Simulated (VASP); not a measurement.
# PbS5 (F-43m) in VASP: a series of runs, part 2 of 2

VASP 6.6.1. The steps go on from the part before.

**4. Relaxation of cell and atoms, PBE**

Contents of INCAR:

```
ALGO     = Normal         # electronic algorithm
EDIFF    = 1E-6           # SCF threshold, eV
EDIFFG   = -0.01          # ionic threshold
ENCUT    = 600            # plane-wave cutoff, eV
GGA      = PE             # functional
IBRION   = 2              # ionic algorithm
ISIF     = 3              # what is computed and relaxed
ISMEAR   = 0              # smearing method
LASPH    = True           # aspherical terms in the spheres
LCHARG   = False          # write CHGCAR
LREAL    = False          # projectors in reciprocal space
LWAVE    = False          # write WAVECAR
NELM     = 100            # most SCF steps
NSW      = 100            # ionic steps
PREC     = Accurate       # precision mode
SIGMA    = 0.1            # smearing width, eV
```

Contents of KPOINTS:

```
k-points
0
Gamma
  8 8 8
```

Contents of POSCAR:

```
PbS5
1.0
    0.0000000000      4.8218139412      4.8218139412
    4.8218139412      0.0000000000      4.8218139412
    4.8218139412      4.8218139412      0.0000000000
Pb S
1 5
Direct
    0.5000000000      0.5000000000      0.5000000000
    0.6583664051      0.0249007848      0.6583664051
    0.6583664051      0.6583664051      0.6583664051
    0.0249007848      0.6583664051      0.6583664051
    0.6583664051      0.6583664051      0.0249007848
    0.2500000000      0.2500000000      0.2500000000
```

Potentials or basis: VASP PAW PBE potentials, release 64 (Pb_d, S).

Command:

```sh
cat potpaw_PBE.64/Pb_d/POTCAR potpaw_PBE.64/S/POTCAR > POTCAR
mpirun -np 1 vasp_std > vasp.out
```

OUTCAR:

```text
EDIFF = 1E-6
   EDIFFG = -0.01
   ENCUT = 600
   GGA = PE
   IBRION = 2
   ISIF = 3
   ISMEAR = 0
   LASPH = True
   LREAL = False
   NELM = 100
   NSW = 100
   PREC = Accurate

 ion  position               nearest neighbor table
   1  0.500  0.500  0.500-   2 2.65   4 2.65   5 2.65   3 2.65
   2  0.658  0.025  0.658-   3 2.50   4 2.50   5 2.50   1 2.65
   3  0.658  0.658  0.658-   2 2.50   4 2.50   5 2.50   1 2.65
   4  0.025  0.658  0.658-   2 2.50   3 2.50   5 2.50   1 2.65
   5  0.658  0.658  0.025-   2 2.50   3 2.50   4 2.50   1 2.65
   6  0.250  0.250  0.250-

  LATTYP: Found a face centered cubic cell.
 ALAT       =     9.6436278824

  Lattice vectors:

 A1 = (   0.0000000000,   4.8218139412,   4.8218139412)
 A2 = (   4.8218139412,   0.0000000000,   4.8218139412)
 A3 = (   4.8218139412,   4.8218139412,   0.0000000000)

Analysis of symmetry for initial positions (statically):
=====================================================================
 Subroutine PRICEL returns:
 Original cell was already a primitive cell.

 Routine SETGRP: Setting up the symmetry group for a
 face centered cubic supercell.

 Subroutine GETGRP returns: Found 24 space group operations
 (whereof 24 operations were pure point group operations)
 out of a pool of 48 trial point group operations.

The static configuration has the point symmetry T_d .

Analysis of symmetry for dynamics (positions and initial velocities):
=====================================================================
 Subroutine PRICEL returns:
 Original cell was already a primitive cell.

 Routine SETGRP: Setting up the symmetry group for a
 face centered cubic supercell.

 Subroutine GETGRP returns: Found 24 space group operations
 (whereof 24 operations were pure point group operations)
 out of a pool of 48 trial point group operations.

The dynamic configuration has the point symmetry T_d .

 Subroutine INISYM returns: Found 24 space group operations
 (whereof 24 operations are pure point group operations),
 and found     1 'primitive' translations

----------------------------------------------------------------------------------------

                                     Primitive cell

  volume of cell :     224.2133

  direct lattice vectors                    reciprocal lattice vectors
     0.000000000  4.821813941  4.821813941    -0.103695415  0.103695415  0.103695415
     4.821813941  0.000000000  4.821813941     0.103695415 -0.103695415  0.103695415
     4.821813941  4.821813941  0.000000000     0.103695415  0.103695415 -0.103695415

  length of vectors
     6.819074671  6.819074671  6.819074671     0.179605728  0.179605728  0.179605728

  position of ions in fractional coordinates (direct lattice)
     0.500000000  0.500000000  0.500000000
     0.658366405  0.024900785  0.658366405
     0.658366405  0.658366405  0.658366405
     0.024900785  0.658366405  0.658366405
[... 123 lines left out ...]

 number of electron      44.0000005 magnetization

 Free energy of the ion-electron system (eV)
  ---------------------------------------------------
  ext. energy  EPLUGINS =         0.00000000
  ---------------------------------------------------
  free energy    TOTEN  =       -16.82181007 eV

  energy without entropy =      -16.72957547  energy(sigma->0) =      -16.77569277

------------------------ aborting loop because EDIFF is reached ----------------------------------------

  FORCE on cell =-STRESS in cart. coord.  units (eV):
  Direction    XX          YY          ZZ          XY          YZ          ZX
  --------------------------------------------------------------------------------------
  -------------------------------------------------------------------------------------
  Total       -0.0308419     -0.0308419     -0.0308419     -0.0000000     -0.0000000      0.0000000
  in kB       -0.2203895     -0.2203895     -0.2203895     -0.0000000     -0.0000000      0.0000000
  external PRESSURE =      -0.2203895 kB  Pullay stress =       0.0000000 kB

 VOLUME and BASIS-vectors are now :
 -----------------------------------------------------------------------------
  energy-cutoff  :      600.00
  volume of cell :      224.21
      direct lattice vectors                 reciprocal lattice vectors
     0.000000000  4.821813941  4.821813941    -0.103695415  0.103695415  0.103695415
     4.821813941  0.000000000  4.821813941     0.103695415 -0.103695415  0.103695415
     4.821813941  4.821813941  0.000000000     0.103695415  0.103695415 -0.103695415

 POSITION                                       TOTAL-FORCE (eV/Angst)
 -----------------------------------------------------------------------------------
      4.82181      4.82181      4.82181         0.000000      0.000000      0.000000
      3.29459      6.34904      3.29459        -0.017851      0.017851     -0.017851
      6.34904      6.34904      6.34904         0.017851      0.017851      0.017851
      6.34904      3.29459      3.29459         0.017851     -0.017851     -0.017851
      3.29459      3.29459      6.34904        -0.017851     -0.017851      0.017851
      2.41091      2.41091      2.41091         0.000000      0.000000      0.000000
 -----------------------------------------------------------------------------------
    total drift:                               -0.000001     -0.000001     -0.000001

  FREE ENERGIE OF THE ION-ELECTRON SYSTEM (eV)
  ---------------------------------------------------
  free  energy   TOTEN  =       -16.8218100731 eV

  energy  without entropy=      -16.7295754657  energy(sigma->0) =      -16.77569277

--------------------------------------- Ionic step        2  -------------------------------------------

 number of electron      44.0000004 magnetization

 Free energy of the ion-electron system (eV)
  ---------------------------------------------------
  ext. energy  EPLUGINS =         0.00000000
  ---------------------------------------------------
  free energy    TOTEN  =       -16.82193505 eV

  energy without entropy =      -16.72986613  energy(sigma->0) =      -16.77590059

 E-fermi :   0.4316     XC(G=0):  -7.0286

 val. band max:        0.4201077981   @ k =  -0.2500   0.5000   0.2500
 cond. band min:       0.4458555012   @ k =  -0.2500   0.3750   0.1250
 fundamental gap:      0.0257477031
 Fermi energy:         0.4316097732

 k-point     1 :       0.0000    0.0000    0.0000
  band No.  band energies     occupation
      1     -16.3293      2.00000
      2     -16.3293      2.00000
      3     -16.3293      2.00000
      4     -16.1979      2.00000
      5     -16.1979      2.00000
      6     -14.9830      2.00000
[... 685 lines left out ...]
     25       0.6849      0.00034
     26       1.9601      0.00000

 [... further k-points ...]

------------------------ aborting loop because EDIFF is reached ----------------------------------------

  FORCE on cell =-STRESS in cart. coord.  units (eV):
  Direction    XX          YY          ZZ          XY          YZ          ZX
  --------------------------------------------------------------------------------------
  -------------------------------------------------------------------------------------
  Total        0.0091271      0.0091271      0.0091271      0.0000000      0.0000000      0.0000000
  in kB        0.0652686      0.0652686      0.0652686      0.0000000      0.0000000      0.0000000
  external PRESSURE =       0.0652686 kB  Pullay stress =       0.0000000 kB

 VOLUME and BASIS-vectors are now :
 -----------------------------------------------------------------------------
  energy-cutoff  :      600.00
  volume of cell :      224.05
      direct lattice vectors                 reciprocal lattice vectors
    -0.000000000  4.820618214  4.820618214    -0.103721137  0.103721137  0.103721137
     4.820618214 -0.000000000  4.820618214     0.103721137 -0.103721137  0.103721137
     4.820618214  4.820618214  0.000000000     0.103721137  0.103721137 -0.103721137

 POSITION                                       TOTAL-FORCE (eV/Angst)
 -----------------------------------------------------------------------------------
      4.82062      4.82062      4.82062        -0.000000      0.000000     -0.000000
      3.29291      6.34833      3.29291        -0.005636      0.005636     -0.005636
      6.34833      6.34833      6.34833         0.005636      0.005636      0.005636
      6.34833      3.29291      3.29291         0.005636     -0.005636     -0.005636
      3.29291      3.29291      6.34833        -0.005636     -0.005636      0.005636
      2.41031      2.41031      2.41031        -0.000000      0.000000     -0.000000
 -----------------------------------------------------------------------------------
    total drift:                               -0.000001     -0.000001     -0.000001

  FREE ENERGIE OF THE ION-ELECTRON SYSTEM (eV)
  ---------------------------------------------------
  free  energy   TOTEN  =       -16.8219350510 eV

  energy  without entropy=      -16.7298661316  energy(sigma->0) =      -16.77590059

 reached required accuracy - stopping structural energy minimisation
```

It took 3.2 min on 1 thread of Intel Xeon 6975P-C (Granite Rapids), shared host; peak memory 0.53 GiB.

What came out:

```yaml
Free_energy: -16.8219 eV
Relaxed_volume: 37.34 Å³/atom
Relaxed_cell: a = 6.817 Å, b = 6.817 Å, c = 6.817 Å, α = 60.00°, β = 60.00°, γ = 60.00°
Space_group_after_relaxing_to_0.1_Å: F-43m (No. 216)
Energy_gained_by_relaxing: 0.0 meV/atom
Ionic_steps: 2
Pressure_after_relaxing: 0.0 GPa
Largest_force_after_relaxing: 0.010 eV/Å
Band_gap_on_the_k_mesh: zero (bands 22 and 23 overlap by 0.22 eV)
```

Forces on the atoms (eV/Å):
```
Pb   0.000  0.000  0.000
S   -0.006  0.006 -0.006
S    0.006  0.006  0.006
S    0.006 -0.006 -0.006
S   -0.006 -0.006  0.006
S    0.000  0.000  0.000
```

The path:
| step | energy change (eV) | largest force (eV/Å) | pressure (GPa) | volume (Å³) |
| --- | --- | --- | --- | --- |
| 1 | 0.0000 | 0.0309 | -0.02 | 224.21 |
| 2 | -0.0001 | 0.0098 | 0.01 | 224.05 |

Final structure:
```xyz
6
Lattice="0.0000 4.8206 4.8206 4.8206 0.0000 4.8206 4.8206 4.8206 0.0000" Properties=species:S:1:pos:R:3 pbc="T T T"
Pb    4.8206    4.8206    4.8206
S     3.2929    6.3483    3.2929
S     6.3483    6.3483    6.3483
S     6.3483    3.2929    3.2929
S     3.2929    3.2929    6.3483
S     2.4103    2.4103    2.4103
```

Caveat: semilocal functionals underestimate gaps, and a narrow one can read as zero; spin-orbit coupling is left out, which moves the levels of the heavy elements.

**5. Summary**

| task | cell | k mesh | cutoff (eV) | gap on the mesh (eV) | pressure (GPa) | relaxed volume (Å³/atom) | largest force (eV/Å) |
| --- | --- | --- | --- | --- | --- | --- | --- |
| single point | a = 6.819 Å, angles 60.0°, 6 atoms, atomic positions A | 8 × 8 × 8 | 520 | none | 0.0 | - | 0.03 |
| relaxation of cell and atoms | relaxed from a = 7.692 Å, angles 60.0°, 6 atoms, atomic positions B | 4 × 4 × 4 | 600 | none | -0.1 | 37.50 | 0.01 |
| relaxation of cell and atoms | relaxed from a = 6.819 Å, angles 60.0°, 6 atoms, atomic positions A | 8 × 8 × 8 | 600 | none | 0.0 | 37.34 | 0.01 |

Alike in all rows: level PBE; potentials or basis VASP PAW PBE potentials, release 64 (Pb_d, S); no spin polarisation; smearing gaussian 0.1 eV.

Caveats: semilocal functionals underestimate gaps, and a narrow one can read as zero; spin-orbit coupling is left out, which moves the levels of the heavy elements; the volume moved by over 15 % at a fixed basis, so the end points are rough (at least some runs).

Absolute energies hang on the potentials; compare differences alone.

The gap in the log of VASP goes by the Fermi energy; the results here count the filled bands.